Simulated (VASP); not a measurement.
Here is a VASP 6.6.1 calculation.

INCAR

```
ALGO     = Normal         # electronic algorithm
DIPOL    = 0.5 0.5 0.491
EDIFF    = 1E-6           # SCF threshold, eV
ENCUT    = 400            # plane-wave cutoff, eV
GGA      = PS             # functional
GGA_COMPAT= F            
IDIPOL   = 3            
ISIF     = 2              # what is computed and relaxed
ISMEAR   = 1              # smearing method
LASPH    = T              # aspherical terms in the spheres
LCHARG   = F              # write CHGCAR
LDIPOL   = T            
LREAL    = F              # projectors in reciprocal space
LWAVE    = F              # write WAVECAR
NBANDS   = 40             # bands
NELM     = 120            # most SCF steps
NELMDL   = -8           
PREC     = Accurate       # precision mode
SIGMA    = 0.1            # smearing width, eV
```

The input KPOINTS:

```
k-points
0
Gamma
  8 8 1
```

The input POSCAR:

```
Zr3MoS2
1.0
    3.1406558096      0.0000000000      0.0000000000
   -1.5703279048      2.7198877157      0.0000000000
    0.0000000000      0.0000000000     25.4260974897
Zr S Mo
3 2 1
Direct
    0.3333333333      0.6666666667      0.2753076835
    0.6666666667      0.3333333333      0.3715791723
    0.3333333333      0.6666666667      0.4743483719
    0.6666666667      0.3333333333      0.5449162654
    0.6666666667      0.3333333333      0.6716399927
    0.3333333333      0.6666666667      0.6110582665
```

Potentials or basis: VASP PAW PBE potentials, release 64 (Zr_sv, S, Mo_sv).

The run is started by

```sh
$ cat potpaw_PBE.64/Zr_sv/POTCAR potpaw_PBE.64/S/POTCAR potpaw_PBE.64/Mo_sv/POTCAR > POTCAR
$ mpirun -np 1 vasp_std > vasp.out
```

Task: Estimate the largest force.

Result: 0.031 eV/Å.

Task: Predict the band gap on the k mesh.

Result: Zero (bands 31 and 32 overlap by 0.57 eV).

Forces on the atoms (eV/Å):
```
Zr   0.000  0.000 -0.010
Zr   0.000  0.000  0.001
Zr   0.000  0.000 -0.031
S    0.000  0.000  0.005
S    0.000  0.000  0.006
Mo   0.000  0.000  0.029
```

Caveat: the PAW data sets were made with another functional, which shifts forces and pressure a little.

The PBEsol single point behind this (6 atoms in its input) needed 2.3 min of wall time on one MPI rank of Intel Xeon Platinum 8375C (Ice Lake). The host was shared with other jobs, which can slow a run.
